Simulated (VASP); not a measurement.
A run of VASP 6.6.1 is set up as follows.

Contents of INCAR:

```
PREC = Accurate
ENCUT = 520
EDIFF = 1E-7
ISMEAR = 0
SIGMA = 0.05
LREAL = F
LASPH = T
NELM = 100
ALGO = Normal
ISIF = 2
LWAVE = F
LCHARG = F
GGA = PS
NBANDS = 23
```

KPOINTS

```
regular mesh
0
Gamma
  8 8 8
```

POSCAR

```
NaAcO2
1.0
    1.8866981137      1.0892856638      5.5066646201
   -1.8866981137      1.0892856638      5.5066646201
    0.0000000000     -2.1785713276      5.5066646201
Na Ac O
1 1 2
Direct
    0.5000000000      0.5000000000      0.5000000000
    0.0000000000      0.0000000000      0.0000000000
    0.2587162069      0.2587162069      0.2587162069
    0.7412837931      0.7412837931      0.7412837931
```

Potentials or basis: VASP PAW PBE potentials, release 64 (Na_pv, Ac, O).

Run with:

```sh
$ cat potpaw_PBE.64/Na_pv/POTCAR potpaw_PBE.64/Ac/POTCAR potpaw_PBE.64/O/POTCAR > POTCAR
$ mpirun -np 1 vasp_std > vasp.out
```

(1) Predict the pressure.

(2) Predict the band gap on the k mesh.

Answers

(1) 1.1 GPa.

(2) 2.92 eV (least direct gap 3.66 eV).

Caveat: the PAW data sets were made with another functional, which shifts forces and pressure a little; spin-orbit coupling is left out, which moves the levels of the heavy elements.

Cost: the PBEsol single point behind this (4 atoms in its input) took 4.1 min of wall time on one MPI rank of AMD EPYC 9R45 (Zen 5). The host was shared, so the time is rough.
